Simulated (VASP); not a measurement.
Sb3Au, 4 atoms in the cell. Symmetry: I4/mmm, No. 139, tetragonal system. Conventional cell: a = 6.202 Å, b = 6.202 Å, c = 6.080 Å, α = 90.00°, β = 90.00°, γ = 90.00°. Sb (site symmetry mmm) has 4 Sb at 3.04 to 3.10 Å and 2 Au at 3.10 Å within 4.0 Å. Within 4.0 Å of Sb (site symmetry 4/mmm) lie 2 Au at 3.04 Å and 4 Sb at 3.10 Å. Au (site symmetry 4/mmm) has 6 Sb at 3.04 to 3.10 Å within 4.0 Å.  This cell differs from its parent crystal: equal xx and yy strain of +2 %.

* Program: VASP 6.6.1
* Task: electric field gradients
* Functional: LDA
* Potentials or basis: VASP PAW LDA potentials, release 64 (Sb, Au)
* Cutoff: 400 eV
* k mesh: 10 × 10 × 10
* Occupations: fermi-dirac, width 0.05 eV
* Spin: no spin polarisation
* Dipole correction: no
* Further INCAR settings: ALGO = Normal; EDIFF = 1e-08; NBANDS = 21

Potentials or basis: VASP PAW LDA potentials, release 64 (Sb, Au).

Launch:

```sh
$ cat potpaw_LDA.64/Sb/POTCAR potpaw_LDA.64/Au/POTCAR > POTCAR
$ mpirun -np 1 vasp_std > vasp.out
```

Hardware: 1 thread of Intel Xeon 8259CL, with other jobs on the host.

Task: Estimate the wall time of this run.

Result: It took 4.3 min on 1 thread of Intel Xeon 8259CL, with other jobs on the host, peak memory 0.29 GiB. Counts: scf iterations 15, k points 102.
